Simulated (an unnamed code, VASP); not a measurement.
# One calculation of TePb, two programs

```
Pb Te
1.0
     0.00000    3.22700    3.22700
     3.22700    0.00000    3.22700
     3.22700    3.22700    0.00000
Pb Te
1 1
Direct
  0.50000 0.50000 0.50000
  0.00000 0.00000 0.00000
```

Alike in both runs: task single point; functional PBE-based global hybrid with a share of 0.1 of exact exchange; k mesh 4 × 4 × 4; occupations gaussian, width 0.05 eV; no spin polarisation.

```csv
,VASP,unnamed code
version,VASP 6.6.1,unnamed code
potentials or method,"VASP PAW PBE potentials, release 64 (Pb_d, Te)","scalar-relativistic, plane waves, PAW"
plane-wave cutoff (eV),520,420
valence electrons in the cell,20,30
```

```tsv
	VASP	unnamed code	unnamed code less VASP
gap on the k mesh at the Fermi level (eV)	1.11	1.10	-0.015
least direct gap on the mesh (eV)	1.11	1.10	-0.015
pressure (GPa)	1.7	1.9	+0.19
```

VASP's potentials were made for PBE, not for PBE-based global hybrid. The functional is the same, so the differences come from potentials, cutoffs and numerics. VASP's potentials hold 20 valence electrons a cell and the unnamed code's 30, so a difference there can come from the potentials and not from the codes. The unnamed code's warnings: stress exchange threshold loose, stress scf threshold loose.

The k mesh is coarse, so the values compare programs but aren't converged. Neither program's run includes spin-orbit coupling.

How long it took:

- unnamed code: 8.4 s of wall time on 4 threads of an Arm Neoverse V1, started by `dft run input.yaml --threads 4 --pin off --max-ram 8192MiB --backend cpu --events-out ev --progress --plain --runs-dir out`.

Each time is that of a single run on a host shared with other jobs, which can slow it. A run may also have computed things that aren't shown. The unnamed code was a development build. These times show the scale of the cost.
